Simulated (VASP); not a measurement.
# Na2Te2H (P4mm) in VASP: single point with PBE

Aim: the single point of Na2Te2H with PBE.

Everything below comes from runs of VASP 6.6.1. Logs are shortened: lines on timing, memory, paths and dates and some standing lists are left out, and cuts for length are marked.

### 1 The cell of the first run

Symmetry: P4mm, No. 99, tetragonal system. Conventional cell: a = 4.423 Å, b = 4.423 Å, c = 8.032 Å, α = 90.00°, β = 90.00°, γ = 90.00°. Na (site symmetry 4mm) has 4 H at 3.26 Å and 4 Te at 3.41 Å and 8 Na at 4.34 to 4.42 Å within 4.5 Å. Within 2.8 Å of Na (site symmetry 4mm) lie 1 H at 2.09 Å. Within 4.2 Å of Te (site symmetry 2mm) lie 4 Te at 3.13 Å and 4 Na at 3.29 to 3.41 Å and 2 H at 4.15 Å. H (site symmetry 4mm) has 1 Na at 2.09 Å within 2.8 Å.

The cell was generated, and may not be a known phase.

### 2 Single point, PBE

Contents of INCAR:

```
SYSTEM = Na2Te2H
ALGO = Normal
EDIFF = 1E-6
ENCUT = 500
GGA = PE
GGA_COMPAT = .False.
ISIF = 2
ISMEAR = 0
LASPH = .True.
LCHARG = .True.
LELF = .True.
LREAL = .False.
LVHAR = .True.
LWAVE = .False.
NBANDS = 22
NELM = 120
PREC = Accurate
SIGMA = 0.2
```

Contents of KPOINTS:

```
k-points
0
Gamma
  4 4 3
  0 0 0
```

Contents of POSCAR:

```
Na2Te2H
1.0
    4.4228335382      0.0000000000      0.0000000000
    0.0000000000      4.4228335382      0.0000000000
    0.0000000000      0.0000000000      8.0317938949
Na Te H
2 2 1
Direct
    0.0000000000      0.0000000000      0.5008455452
    0.5000000000      0.5000000000      0.1264782255
    0.5000000000      0.0000000000      0.8239808128
    0.0000000000      0.5000000000      0.8239808128
    0.5000000000      0.5000000000      0.3865332536
```

Potentials or basis: VASP PAW PBE potentials, release 64 (Na_pv, Te, H).

Started as:

```bash
$ cat potpaw_PBE.64/Na_pv/POTCAR potpaw_PBE.64/Te/POTCAR potpaw_PBE.64/H/POTCAR > POTCAR
$ mpirun -np 1 vasp_std > vasp.out
```

OUTCAR:

```text
SYSTEM = Na2Te2H
   EDIFF = 1E-6
   ENCUT = 500
   GGA = PE
   ISIF = 2
   ISMEAR = 0
   LASPH = .True.
   LREAL = .False.
   NELM = 120
   PREC = Accurate

 ion  position               nearest neighbor table
   1  0.000  0.000  0.501-
   2  0.500  0.500  0.126-
   3  0.500  0.000  0.824-   4 3.13   4 3.13   4 3.13   4 3.13
   4  0.000  0.500  0.824-   3 3.13   3 3.13   3 3.13   3 3.13
   5  0.500  0.500  0.387-

  LATTYP: Found a simple tetragonal cell.
 ALAT       =     4.4228335382
 C/A-ratio  =     1.8159837637

  Lattice vectors:

 A1 = (   4.4228335382,   0.0000000000,   0.0000000000)
 A2 = (   0.0000000000,   4.4228335382,   0.0000000000)
 A3 = (   0.0000000000,   0.0000000000,   8.0317938949)

Analysis of symmetry for initial positions (statically):
=====================================================================
 Subroutine PRICEL returns:
 Original cell was already a primitive cell.

 Routine SETGRP: Setting up the symmetry group for a
 simple tetragonal supercell.

 Subroutine GETGRP returns: Found  8 space group operations
 (whereof  8 operations were pure point group operations)
 out of a pool of 16 trial point group operations.

The static configuration has the point symmetry C_4v.

Analysis of symmetry for dynamics (positions and initial velocities):
=====================================================================
 Subroutine PRICEL returns:
 Original cell was already a primitive cell.

 Routine SETGRP: Setting up the symmetry group for a
 simple tetragonal supercell.

 Subroutine GETGRP returns: Found  8 space group operations
 (whereof  8 operations were pure point group operations)
 out of a pool of 16 trial point group operations.

The dynamic configuration has the point symmetry C_4v.

 Subroutine INISYM returns: Found  8 space group operations
 (whereof  8 operations are pure point group operations),
 and found     1 'primitive' translations

----------------------------------------------------------------------------------------

                                     Primitive cell

  volume of cell :     157.1136

[... 76 lines left out ...]
   LNONCOLLINEAR =      F non collinear calculations
   LSORBIT =      F    spin-orbit coupling
   LASPH  =      T    aspherical Exc in radial PAW
   ENCUT  =  500.0 eV  36.75 Ry    6.06 a.u.   8.06  8.06 14.64*2*pi/ulx,y,z
   NELM   =    120;   NELMIN=  2; NELMDL= -5     # of ELM steps
   EDIFF  = 0.1E-05   stopping-criterion for ELM
   LREAL  =      F    real-space projection
   EDIFFG = 0.1E-04   stopping-criterion for IOM
   NSW    =      0    number of steps for IOM
   IBRION =     -1    ionic relax: 0-MD 1-quasi-New 2-CG
   NFREE  =      0    steps in history (QN), initial steepest desc. (CG)
   ISIF   =      2    stress and relaxation
   ISYM   =      2    0-nonsym 1-usesym 2-fastsym
   POTIM  = 0.5000    time-step for ionic-motion
   TEBEG  =    0.0;   TEEND  =   0.0 temperature during run
   PSTRESS=    0.0 pullay stress
   NELECT =      27.0000    total number of electrons
   NUPDOWN=      -1.0000    fix difference up-down
   EMIN   =  10.00;   EMAX   =-10.00  energy-range for DOS
   EFERMI =   0.00;   METHOD = LEGACY
   ISMEAR =     0;   SIGMA  =   0.20  broadening in eV -4-tet -1-fermi 0-gaus
   EFERMI_NEDOS =   21; number of points for ismear=-14 and -15
   IALGO  =     38    algorithm
   IMIX   =      4    mixing-type and parameters
     AMIX     =   0.40;   BMIX     =  1.00
     AMIX_MAG =   1.60;   BMIX_MAG =  1.00
  volume/ion in A,a.u.               =      31.42       212.05
  Fermi-wavevector in a.u.,A,eV,Ry     =   0.910175  1.719981 11.271315  0.828418
  Thomas-Fermi vector in A             =   2.034306
   LORBIT       =      0    0 simple, 1 ext, 2 COOP (PROOUT), +10 PAW based schemes
   GGA     = PE    functional components
   LHFCALC =     F    Hartree Fock is set to
   AEXX    =    0.0000 exact exchange contribution
   IVDW    =     0    specifies the selected vdW correction
   LEPSILON=     F    determine dielectric tensor
   LRPA    =     F    only Hartree local field effects (RPA)
 non-spin polarized calculation
 Gauss-broadening in eV      SIGMA  =   0.20
  energy-cutoff  :      500.00
  volume of cell :      157.11
 maximum number of plane-waves:      4024
   NGX = 17   NGY = 17   NGZ = 29

 number of electron      27.0000018 magnetization

 Free energy of the ion-electron system (eV)
  ---------------------------------------------------
  ext. energy  EPLUGINS =         0.00000000
  ---------------------------------------------------
  free energy    TOTEN  =       -13.29207075 eV

  energy without entropy =      -13.28550247  energy(sigma->0) =      -13.28878661

 E-fermi :   2.2877     XC(G=0):  -7.2016

 val. band max:        2.1037606096   @ k =   0.0000   0.0000   0.0000
 cond. band min:       2.5726057094   @ k =   0.2500   0.0000   0.0000
 fundamental gap:      0.4688450999
 Fermi energy:         2.2877004391

 k-point     1 :       0.0000    0.0000    0.0000
  band No.  band energies     occupation
      1     -22.8016      2.00000
      2     -22.7641      2.00000
      3     -22.7641      2.00000
      4     -22.0685      2.00000
      5     -22.0685      2.00000
      6     -21.9807      2.00000
[... 289 lines left out ...]
     21       7.6267      0.00000
     22       7.6267      0.00000

------------------------ aborting loop because EDIFF is reached ----------------------------------------

  FORCE on cell =-STRESS in cart. coord.  units (eV):
  Direction    XX          YY          ZZ          XY          YZ          ZX
  --------------------------------------------------------------------------------------
  -------------------------------------------------------------------------------------
  Total        0.0011089      0.0011089     -0.1703387      0.0000000      0.0000000      0.0000000
  in kB        0.0113079      0.0113079     -1.7370418      0.0000000      0.0000000      0.0000000
  external PRESSURE =      -0.5714754 kB  Pullay stress =       0.0000000 kB

 VOLUME and BASIS-vectors are now :
 -----------------------------------------------------------------------------
  energy-cutoff  :      500.00
  volume of cell :      157.11
      direct lattice vectors                 reciprocal lattice vectors
     4.422833538  0.000000000  0.000000000     0.226099398  0.000000000  0.000000000
     0.000000000  4.422833538  0.000000000     0.000000000  0.226099398  0.000000000
     0.000000000  0.000000000  8.031793895     0.000000000  0.000000000  0.124505187

 POSITION                                       TOTAL-FORCE (eV/Angst)
 -----------------------------------------------------------------------------------
      0.00000      0.00000      4.02269        -0.000000     -0.000000      0.024569
      2.21142      2.21142      1.01585        -0.000000      0.000000     -0.010769
      2.21142      0.00000      6.61804        -0.000000     -0.000000      0.011811
      0.00000      2.21142      6.61804         0.000000     -0.000000      0.011811
      2.21142      2.21142      3.10456        -0.000000     -0.000000     -0.037422
 -----------------------------------------------------------------------------------
    total drift:                                0.000000      0.000000      0.000802

  FREE ENERGIE OF THE ION-ELECTRON SYSTEM (eV)
  ---------------------------------------------------
  free  energy   TOTEN  =       -13.2920707529 eV

  energy  without entropy=      -13.2855024654  energy(sigma->0) =      -13.28878661
```

OSZICAR:

```text
N       E                     dE             d eps       ncg     rms          rms(c)
DAV:   1     0.191515870199E+03    0.19152E+03   -0.11621E+04   528   0.104E+03
DAV:   2     0.320046336503E+01   -0.18832E+03   -0.18056E+03   594   0.268E+02
DAV:   3    -0.136430163717E+02   -0.16843E+02   -0.16564E+02   690   0.873E+01
DAV:   4    -0.141146257207E+02   -0.47161E+00   -0.47120E+00   634   0.142E+01
DAV:   5    -0.141305376808E+02   -0.15912E-01   -0.15912E-01   784   0.257E+00    0.879E+00
DAV:   6    -0.134075524777E+02    0.72299E+00   -0.73401E-01   616   0.281E+00    0.524E+00
DAV:   7    -0.132887997837E+02    0.11875E+00   -0.12021E+00   588   0.300E+00    0.146E+00
DAV:   8    -0.133260742090E+02   -0.37274E-01   -0.38316E-01   552   0.160E+00    0.889E-01
DAV:   9    -0.132950075476E+02    0.31067E-01   -0.45655E-02   564   0.707E-01    0.345E-01
DAV:  10    -0.132911134505E+02    0.38941E-02   -0.30842E-02   612   0.484E-01    0.115E-01
DAV:  11    -0.132920503578E+02   -0.93691E-03   -0.38474E-03   552   0.197E-01    0.647E-02
DAV:  12    -0.132921695626E+02   -0.11920E-03   -0.16694E-04   642   0.551E-02    0.562E-02
DAV:  13    -0.132920702860E+02    0.99277E-04   -0.23903E-04   558   0.403E-02    0.154E-02
DAV:  14    -0.132920700969E+02    0.18917E-06   -0.83328E-05   588   0.239E-02    0.836E-03
DAV:  15    -0.132920707529E+02   -0.65606E-06   -0.68479E-06   510   0.100E-02
   1 F= -.13292071E+02 E0= -.13288787E+02  d E =-.656829E-02
```

stdout:

```text
POSCAR found type information on POSCAR NaTeH
 POSCAR found :  3 types and       5 ions
 scaLAPACK will be used
 LDA part: xc-table for (Slater+PW92), standard interpolation
 POSCAR, INCAR and KPOINTS ok, starting setup
 FFT: planning ... GRIDC
 FFT: planning ... GRID_SOFT
 FFT: planning ... GRID
 WAVECAR not read
 entering main loop
```

It took 67 s on 1 thread of Intel Xeon (Emerald Rapids), shared host; peak memory 0.25 GiB.

Results:

```yaml
Free_energy: -13.2921 eV
Pressure: -0.1 GPa
Largest_force: 0.037 eV/Å
Band_gap_on_the_k_mesh: zero (an odd number of electrons rules out a gap without spin polarisation)
```

Forces in eV/Å, atoms in the order of the input:
```
Na   0.000  0.000  0.025
Na   0.000  0.000 -0.011
Te   0.000  0.000  0.012
Te   0.000  0.000  0.012
H    0.000  0.000 -0.037
```

Stress tensor (GPa, compression positive):
```
 0.00  0.00  0.00
 0.00  0.00  0.00
 0.00  0.00 -0.17
```

Levels at points of the mesh, in eV from the Fermi level:
| k point | band 11 | band 12 | band 13 | band 14 | band 15 | band 16 |
| --- | --- | --- | --- | --- | --- | --- |
| (0.00, 0.00, 0.00) | -4.03 | -2.48 | -0.18 | 2.06 | 2.06 | 2.08 |
| (0.50, 0.00, 0.00) | -2.01 | -2.00 | -1.91 | -1.65 | -1.50 | 1.20 |
| (0.50, 0.50, 0.00) | -2.07 | -2.07 | -1.33 | 2.73 | 2.81 | 2.81 |

Caveat: spin-orbit coupling is left out, which moves the levels of the heavy elements; an odd number of electrons without spin polarisation forces a metal; a magnetic or distorted state may lie lower.

The gap in the log of VASP goes by the Fermi energy; the results here count the filled bands.